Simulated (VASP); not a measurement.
# CdF2 (Fm-3m) in VASP: a series of runs

Runs on CdF2. Level: PBE+D3(BJ). Tasks: single point, relaxation of cell and atoms.

Program: VASP 6.6.1. These are calculated values, not measurements. Logs are shortened: lines on timing, memory, paths and dates and some standing lists are left out, and cuts for length are marked.

## (1) The cell of the first run

Symmetry: Fm-3m, No. 225, cubic system. The conventional cell has a = 5.445 Å, b = 5.445 Å, c = 5.445 Å, α = 90.00°, β = 90.00°, γ = 90.00°. Cd (site symmetry m-3m) has 8 F at 2.36 Å within 3.1 Å. F (site symmetry -43m) has 4 Cd at 2.36 Å and 6 F at 2.72 Å within 3.1 Å.

## (2) Single point, PBE+D3(BJ)

INCAR reads:

```
PREC = Accurate
ENCUT = 600
EDIFF = 1E-6
ISMEAR = 0
SIGMA = 0.02
LREAL = F
LASPH = T
NELM = 120
ALGO = Normal
ISIF = 2
LWAVE = F
LCHARG = F
GGA = PE
IVDW = 12
NBANDS = 20
GGA_COMPAT = F
```

KPOINTS reads:

```
Automatic mesh
0
Gamma
  8 8 8
```

POSCAR reads:

```
CdF2
1.0
    0.0000000000      2.7226365018      2.7226365018
    2.7226365018      0.0000000000      2.7226365018
    2.7226365018      2.7226365018      0.0000000000
Cd F
1 2
Direct
    0.0000000000      0.0000000000      0.0000000000
    0.2500000000      0.2500000000      0.2500000000
    0.7500000000      0.7500000000      0.7500000000
```

Potentials or basis: VASP PAW PBE potentials, release 64 (Cd, F).

Run with:

```
cat potpaw_PBE.64/Cd/POTCAR potpaw_PBE.64/F/POTCAR > POTCAR
mpirun -np 1 vasp_std > vasp.out
```

OUTCAR:

```text
PREC = Accurate
   ENCUT = 600
   EDIFF = 1E-6
   ISMEAR = 0
   LREAL = F
   LASPH = T
   NELM = 120
   ISIF = 2
   GGA = PE
   IVDW = 12
 IVDW          = 12

 ion  position               nearest neighbor table
   1  0.000  0.000  0.000-   3 2.36   3 2.36   2 2.36   2 2.36   3 2.36   2 2.36   3 2.36   2 2.36

   2  0.250  0.250  0.250-   1 2.36   1 2.36   1 2.36   1 2.36
   3  0.750  0.750  0.750-   1 2.36   1 2.36   1 2.36   1 2.36

  LATTYP: Found a face centered cubic cell.
 ALAT       =     5.4452730036

  Lattice vectors:

 A1 = (   0.0000000000,   2.7226365018,   2.7226365018)
 A2 = (   2.7226365018,   0.0000000000,   2.7226365018)
 A3 = (   2.7226365018,   2.7226365018,   0.0000000000)

Analysis of symmetry for initial positions (statically):
=====================================================================
 Subroutine PRICEL returns:
 Original cell was already a primitive cell.

 Routine SETGRP: Setting up the symmetry group for a
 face centered cubic supercell.

 Subroutine GETGRP returns: Found 48 space group operations
 (whereof 48 operations were pure point group operations)
 out of a pool of 48 trial point group operations.

The static configuration has the point symmetry O_h .

Analysis of symmetry for dynamics (positions and initial velocities):
=====================================================================
 Subroutine PRICEL returns:
 Original cell was already a primitive cell.

 Routine SETGRP: Setting up the symmetry group for a
 face centered cubic supercell.

 Subroutine GETGRP returns: Found 48 space group operations
 (whereof 48 operations were pure point group operations)
 out of a pool of 48 trial point group operations.

The dynamic configuration has the point symmetry O_h .

 Subroutine INISYM returns: Found 48 space group operations
 (whereof 48 operations are pure point group operations),
 and found     1 'primitive' translations

----------------------------------------------------------------------------------------

                                     Primitive cell

  volume of cell :      40.3644

  direct lattice vectors                    reciprocal lattice vectors
     0.000000000  2.722636502  2.722636502    -0.183645521  0.183645521  0.183645521
     2.722636502  0.000000000  2.722636502     0.183645521 -0.183645521  0.183645521
     2.722636502  2.722636502  0.000000000     0.183645521  0.183645521 -0.183645521

  length of vectors
     3.850389466  3.850389466  3.850389466     0.318083374  0.318083374  0.318083374

  position of ions in fractional coordinates (direct lattice)
     0.000000000  0.000000000  0.000000000
     0.250000000  0.250000000  0.250000000
     0.750000000  0.750000000  0.750000000

  ion indices of the primitive-cell ions
   primitive index   ion index
                 1           1
                 2           2
                 3           3

----------------------------------------------------------------------------------------

 KPOINTS: Automatic mesh

Automatic generation of k-mesh.
 Grid dimensions read from file:
 generate k-points for:    8    8    8

 Generating k-lattice:

  Cartesian coordinates                     Fractional coordinates (reciprocal lattice)
    -0.022955690  0.022955690  0.022955690     0.125000000  0.000000000  0.000000000
     0.022955690 -0.022955690  0.022955690     0.000000000  0.125000000  0.000000000
     0.022955690  0.022955690 -0.022955690     0.000000000  0.000000000  0.125000000

  Length of vectors
     0.039760422  0.039760422  0.039760422

  Shift w.r.t. Gamma in fractional coordinates (k-lattice)
     0.000000000  0.000000000  0.000000000

 Subroutine IBZKPT returns following result:
 ===========================================

 Found     29 irreducible k-points:

 Following reciprocal coordinates:
            Coordinates               Weight
  0.000000  0.000000  0.000000      1.000000
  0.125000  0.000000  0.000000      8.000000
  0.250000  0.000000  0.000000      8.000000
  0.375000  0.000000  0.000000      8.000000
  0.500000  0.000000  0.000000      4.000000
  0.125000  0.125000  0.000000      6.000000
[... 16 lines left out ...]
  0.500000  0.250000  0.125000     48.000000
 -0.375000  0.250000  0.125000     24.000000
 [... further k-points ...]
   k-points           NKPTS =     29   k-points in BZ     NKDIM =     29   number of bands    NBANDS=     20
   number of dos      NEDOS =    301   number of ions     NIONS =      3
   total plane-waves  NPLWV =  32768
   dimension x,y,z NGX =    32 NGY =   32 NGZ =   32
   dimension x,y,z NGXF=    64 NGYF=   64 NGZF=   64
   ions per type =               1   2
   NGX,Y,Z   is equivalent  to a cutoff of  13.82, 13.82, 13.82 a.u.
   NGXF,Y,Z  is equivalent  to a cutoff of  27.63, 27.63, 27.63 a.u.
 SYSTEM =  unknown system
   PREC   = accura    normal or accurate (medium, high low for compatibility)
   ISTART =      0    job   : 0-new  1-cont  2-samecut
   ICHARG =      2    charge: 1-file 2-atom 10-const
   ISPIN  =      1    spin polarized calculation?
   LNONCOLLINEAR =      F non collinear calculations
   LSORBIT =      F    spin-orbit coupling
   LASPH  =      T    aspherical Exc in radial PAW
   ENCUT  =  600.0 eV  44.10 Ry    6.64 a.u.   7.69  7.69  7.69*2*pi/ulx,y,z
   NELM   =    120;   NELMIN=  2; NELMDL= -5     # of ELM steps
   EDIFF  = 0.1E-05   stopping-criterion for ELM
   LREAL  =      F    real-space projection
   EDIFFG = 0.1E-04   stopping-criterion for IOM
   NSW    =      0    number of steps for IOM
   IBRION =     -1    ionic relax: 0-MD 1-quasi-New 2-CG
   NFREE  =      0    steps in history (QN), initial steepest desc. (CG)
   ISIF   =      2    stress and relaxation
   ISYM   =      2    0-nonsym 1-usesym 2-fastsym
   POTIM  = 0.5000    time-step for ionic-motion
   TEBEG  =    0.0;   TEEND  =   0.0 temperature during run
   PSTRESS=    0.0 pullay stress
   NELECT =      26.0000    total number of electrons
   NUPDOWN=      -1.0000    fix difference up-down
   EMIN   =  10.00;   EMAX   =-10.00  energy-range for DOS
   EFERMI =   0.00;   METHOD = LEGACY
   ISMEAR =     0;   SIGMA  =   0.02  broadening in eV -4-tet -1-fermi 0-gaus
   EFERMI_NEDOS =   21; number of points for ismear=-14 and -15
   IALGO  =     38    algorithm
   IMIX   =      4    mixing-type and parameters
     AMIX     =   0.40;   BMIX     =  1.00
     AMIX_MAG =   1.60;   BMIX_MAG =  1.00
  volume/ion in A,a.u.               =      13.45        90.80
  Fermi-wavevector in a.u.,A,eV,Ry     =   1.413838  2.671766 27.197197  1.998938
  Thomas-Fermi vector in A             =   2.535442
   LORBIT       =      0    0 simple, 1 ext, 2 COOP (PROOUT), +10 PAW based schemes
   GGA     = PE    functional components
   LHFCALC =     F    Hartree Fock is set to
   AEXX    =    0.0000 exact exchange contribution
   IVDW    =    12    specifies the selected vdW correction
   LEPSILON=     F    determine dielectric tensor
   LRPA    =     F    only Hartree local field effects (RPA)
 non-spin polarized calculation
 Gauss-broadening in eV      SIGMA  =   0.02
  energy-cutoff  :      600.00
  volume of cell :       40.36
 maximum number of plane-waves:      1365
   NGX = 15   NGY = 15   NGZ = 15

 number of electron      25.9999984 magnetization

 Free energy of the ion-electron system (eV)
  ---------------------------------------------------
  ext. energy  EPLUGINS =         0.00000000
  ---------------------------------------------------
  free energy    TOTEN  =       -10.89933570 eV

  energy without entropy =      -10.89933570  energy(sigma->0) =      -10.89933570

 E-fermi :  -1.4342     XC(G=0): -10.2403

 val. band max:       -1.5477629758   @ k =  -0.2500   0.5000   0.2500
 cond. band min:       1.4096086216   @ k =   0.0000   0.0000   0.0000
 fundamental gap:      2.9573715974
 Fermi energy:        -1.4341875889

 k-point     1 :       0.0000    0.0000    0.0000
  band No.  band energies     occupation
      1     -22.1819      2.00000
      2     -21.1624      2.00000
      3      -7.0734      2.00000
      4      -7.0734      2.00000
      5      -7.0734      2.00000
      6      -5.9995      2.00000
[... 12 lines left out ...]
     19      18.1229      0.00000
     20      18.1229      0.00000

 k-point     2 :       0.1250    0.0000    0.0000
  band No.  band energies     occupation
      1     -22.1361      2.00000
      2     -21.2029      2.00000
      3      -7.0193      2.00000
      4      -7.0193      2.00000
      5      -6.9209      2.00000
      6      -6.0145      2.00000
[... 12 lines left out ...]
     19      17.7151      0.00000
     20      17.7151      0.00000

 k-point     3 :       0.2500    0.0000    0.0000
  band No.  band energies     occupation
      1     -22.0116      2.00000
      2     -21.3129      2.00000
      3      -6.8955      2.00000
      4      -6.8955      2.00000
      5      -6.5147      2.00000
      6      -6.0254      2.00000
[... 12 lines left out ...]
     19      17.0468      0.00000
     20      17.6977      0.00000

 k-point     4 :       0.3750    0.0000    0.0000
  band No.  band energies     occupation
      1     -21.8403      2.00000
      2     -21.4673      2.00000
      3      -6.7959      2.00000
      4      -6.7959      2.00000
      5      -6.0177      2.00000
      6      -5.9790      2.00000
[... 12 lines left out ...]
     19      16.5783      0.00000
     20      17.2639      0.00000

 k-point     5 :       0.5000    0.0000    0.0000
  band No.  band energies     occupation
      1     -21.6828      2.00000
      2     -21.6171      2.00000
      3      -6.7664      2.00000
      4      -6.7664      2.00000
      5      -5.9344      2.00000
      6      -5.9344      2.00000
[... 12 lines left out ...]
     19      16.4151      0.00000
     20      16.9367      0.00000
[... 353 lines left out ...]
      6      -5.8945      2.00000
[... 12 lines left out ...]
     19      17.5866      0.00000
     20      19.7348      0.00000

 k-point    22 :       0.3750    0.2500    0.1250
  band No.  band energies     occupation
      1     -21.9251      2.00000
      2     -21.3819      2.00000
      3      -6.7607      2.00000
      4      -6.7310      2.00000
      5      -6.2815      2.00000
      6      -6.2227      2.00000
[... 12 lines left out ...]
     19      17.6896      0.00000
     20      19.9403      0.00000

 k-point    23 :       0.5000    0.2500    0.1250
  band No.  band energies     occupation
      1     -21.7872      2.00000
      2     -21.5013      2.00000
      3      -6.6755      2.00000
      4      -6.5959      2.00000
      5      -6.1887      2.00000
      6      -5.9859      2.00000
[... 12 lines left out ...]
     19      17.1462      0.00000
     20      20.0287      0.00000

 k-point    24 :      -0.3750    0.2500    0.1250
  band No.  band energies     occupation
      1     -21.6566      2.00000
      2     -21.6237      2.00000
      3      -6.6482      2.00000
      4      -6.5610      2.00000
      5      -6.0352      2.00000
      6      -6.0219      2.00000
[... 12 lines left out ...]
     19      16.9383      0.00000
     20      20.4869      0.00000

 [... further k-points ...]

------------------------ aborting loop because EDIFF is reached ----------------------------------------

 Edisp (eV)   -0.48639

 E8    (eV) :    -0.1840

  FORCE on cell =-STRESS in cart. coord.  units (eV):
  Direction    XX          YY          ZZ          XY          YZ          ZX
  --------------------------------------------------------------------------------------
  -------------------------------------------------------------------------------------
  Total       0.10995     0.10995     0.10995     0.00000     0.00000     0.00000
  in kB       4.36409     4.36409     4.36409     0.00000     0.00000     0.00000
  external pressure =        4.36 kB  Pullay stress =        0.00 kB

 VOLUME and BASIS-vectors are now :
 -----------------------------------------------------------------------------
  energy-cutoff  :      600.00
  volume of cell :       40.36
      direct lattice vectors                 reciprocal lattice vectors
     0.000000000  2.722636502  2.722636502    -0.183645521  0.183645521  0.183645521
     2.722636502  0.000000000  2.722636502     0.183645521 -0.183645521  0.183645521
     2.722636502  2.722636502  0.000000000     0.183645521  0.183645521 -0.183645521

 POSITION                                       TOTAL-FORCE (eV/Angst)
 -----------------------------------------------------------------------------------
      0.00000      0.00000      0.00000         0.000000     -0.000000     -0.000000
      1.36132      1.36132      1.36132         0.000000      0.000000      0.000000
      4.08395      4.08395      4.08395        -0.000000     -0.000000     -0.000000
 -----------------------------------------------------------------------------------
    total drift:                                0.000000     -0.000000      0.000000

  FREE ENERGIE OF THE ION-ELECTRON SYSTEM (eV)
  ---------------------------------------------------
  free  energy   TOTEN  =       -11.3857279123 eV

  energy  without entropy=      -11.3857279123  energy(sigma->0) =      -11.38572791
```

Run time: 24 s. Hardware: 1 thread of Intel Xeon 8481C, shared host; peak memory 0.19 GiB.

What came out:

```
Free energy                : -11.3857 eV
Pressure                   : 0.4 GPa
Band gap on the k mesh     : 2.96 eV (least direct gap 3.49 eV)
Dispersion energy per atom : -0.162 eV
```

Levels at points of the mesh, in eV from the valence-band top:
```
           k point  band 10  band 11  band 12  band 13  band 14  band 15  band 16  band 17
(0.00, 0.00, 0.00)    -0.89    -0.54    -0.54    -0.54     2.96    12.55    12.55    12.55
(0.50, 0.00, 0.00)    -1.72    -1.72    -0.42    -0.42     6.93     9.05    14.22    14.22
(0.50, 0.50, 0.00)    -2.79    -0.44    -0.09    -0.09     7.74     9.48    11.86    14.00
```

A k mesh can miss the band edges.

(Continued in part 2 of 2.)
